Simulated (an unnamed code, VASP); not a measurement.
ReAs3Os2 in VASP and in the unnamed code

```
CELL_PARAMETERS angstrom
5.34544 0.00000 0.00000
-2.67272 4.62929 0.00000
0.00000 0.00000 4.05383
ATOMIC_POSITIONS crystal
Re 0.00000 0.00000 0.00000
As 0.50000 0.00000 0.50000
As 0.50000 0.50000 0.50000
As 0.00000 0.50000 0.50000
Os 0.33333 0.66667 0.00000
Os 0.66667 0.33333 0.00000
```

Change from the starting cell: species swapped into the ErB2Rh3 type (P6/mmm, No. 191).

Alike in both runs: task relaxation of cell and atoms; functional PBE; k mesh 12 × 12 × 10; occupations gaussian, width 0.1 eV; no spin polarisation.

|  | VASP | unnamed code |
| --- | --- | --- |
| version | VASP 6.6.1 | unnamed code |
| potentials or method | VASP PAW PBE potentials, release 64 (Re, As, Os) | scalar-relativistic, plane waves, PAW |
| plane-wave cutoff (eV) | 600 | 420 |
| valence electrons in the cell | 38 | 92 |

```csv
,VASP,unnamed code,unnamed code less VASP
"gap on the k mesh at the Fermi level, each at its own relaxed structure (eV)",none,none,-
relaxed volume (Å³/atom),16.84,16.77,-0.064
relaxed length of the cell vector where the two differ most in proportion (Å),4.080,4.071,-0.0091
```

A gap of «none» marks a metal or a gap that the smearing closes. VASP's potentials hold 38 valence electrons a cell and the unnamed code's 92, so a difference there can come from the potentials and not from the codes.

Spin-orbit coupling is off throughout.

Time and hardware:

|  | VASP | unnamed code |
| --- | --- | --- |
| wall time | not given | 149 s |
| run on | 1 core | 1 thread |
| processor | Intel Xeon Platinum 8488C (Sapphire Rapids) | Arm Neoverse V1 |
| launch command | `mpirun -np 1 vasp_std > vasp.out` | `dft run input.yaml --threads 1 --pin off --max-ram 2560MiB --backend cpu --events-out ev --progress --plain --runs-dir out` |

Each time is that of a single run on a host shared with other jobs, which can slow it. The unnamed code's time covers its whole relaxation, of 4 steps. The unnamed code was a development build.
